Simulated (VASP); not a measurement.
Wanted: the native input for a VASP 6.6.1 run.

| Item | Value |
| --- | --- |
| Task | single point |
| Functional | PBE |
| Potentials or basis | VASP PAW PBE potentials, release 64 (Bi_d, Te) |
| Cutoff | 520 eV |
| k mesh | 4 × 4 × 4 |
| Occupations | gaussian, width 0.1 eV |
| Spin | no spin polarisation |
| Dipole correction | no |
| Further INCAR settings | ALGO = Normal; EDIFF = 1e-07; NBANDS = 41 |

The structure of Bi4Te lies in POSCAR:

```
Bi4Te
1.0
    5.8846458293      0.0000000000      0.0000000000
    0.0000000000      5.8846458293      0.0000000000
    0.0000000000      0.0000000000      5.8846458293
Bi Te
4 1
Direct
    0.3089567133      0.3089567133      0.3089567133
    0.6910432867      0.6910432867      0.3089567133
    0.3089567133      0.6910432867      0.6910432867
    0.6910432867      0.3089567133      0.6910432867
    0.0000000000      0.0000000000      0.0000000000
```

The cell was generated, and may not be a known phase.

The input as run:

INCAR

```
SYSTEM = Bi4Te
PREC = Accurate ; ENCUT = 520
EDIFF = 1E-7 ; ISMEAR = 0
SIGMA = 0.1 ; LREAL = .False.
LASPH = .True. ; NELM = 100
ALGO = Normal ; ISIF = 2
LWAVE = .False. ; LCHARG = .False.
GGA = PE ; NBANDS = 41
```

KPOINTS

```
Automatic mesh
0
Gamma
  4 4 4
  0 0 0
```

Potentials or basis: VASP PAW PBE potentials, release 64 (Bi_d, Te).

Launch:

```bash
$ cat potpaw_PBE.64/Bi_d/POTCAR potpaw_PBE.64/Te/POTCAR > POTCAR
$ mpirun -np 1 vasp_std > vasp.out
```

Results of the run:

```
Pressure               : -0.2 GPa
Largest force          : 0.029 eV/Å
Band gap on the k mesh : zero (bands 33 and 34 overlap by 0.95 eV)
```

Caveat: spin-orbit coupling is left out, which moves the levels of the heavy elements.

Wall time 68 s on 1 thread of Intel(R) Xeon(R) Platinum 8488C (Sapphire Rapids) (shared host), peak memory 0.34 GiB.
